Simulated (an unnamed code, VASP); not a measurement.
**Cu in VASP and in the unnamed code**

```
Cu
1.0
     2.53410    0.00000    0.00000
    -1.26705    2.19459    0.00000
     0.00000    0.00000    4.11257
Cu
2
Direct
  0.23081 0.46162 0.25000
  0.66667 0.33333 0.75000
```

Alike in both runs: task single point; functional PBEsol; k mesh 24 × 24 × 12; occupations gaussian, width 0.15 eV; no spin polarisation.

|  | VASP | unnamed code |
| --- | --- | --- |
| version | VASP 6.6.1 | unnamed code |
| potentials or method | VASP PAW PBE potentials, release 64 (Cu) | scalar-relativistic, plane waves, PAW |
| plane-wave cutoff (eV) | 520 | 420 |
| valence electrons in the cell | 22 | 38 |

```tsv
	VASP	unnamed code	unnamed code less VASP
gap on the k mesh at the Fermi level (eV)	none	none	-
pressure (GPa)	0.7	0.1	-0.67
traceless stress, the component that is largest in VASP (GPa)	-8.27	-8.26	+0.012
rms of the force components (eV/Å)	0.129	0.129	+0.0006
```

VASP's potentials were made for PBE, not for PBEsol. Atom by atom the forces differ by 0.001 eV/Å (rms over components). A gap of «none» marks a metal or a gap that the smearing closes. The functional is the same, so the differences come from potentials, cutoffs and numerics. VASP's potentials hold 22 valence electrons a cell and the unnamed code's 38, so a difference there can come from the potentials and not from the codes.

Cost of the runs:

|  | VASP | unnamed code |
| --- | --- | --- |
| wall time | not given | 53 s |
| run on | 1 core | 1 thread |
| processor | Intel Xeon 8259CL | Intel Xeon at 2.5 GHz (Skylake/Cascade Lake) |
| launch command | `mpirun -np 1 vasp_std > vasp.out` | `dft run input.yaml --threads 1 --pin off --max-ram 2560MiB --backend cpu --events-out ev --progress --plain --runs-dir out` |

Each time is that of a single run on a shared host, so it is rough. A time includes anything else that the run computed. The unnamed code was a development build. These times show the scale of the cost.
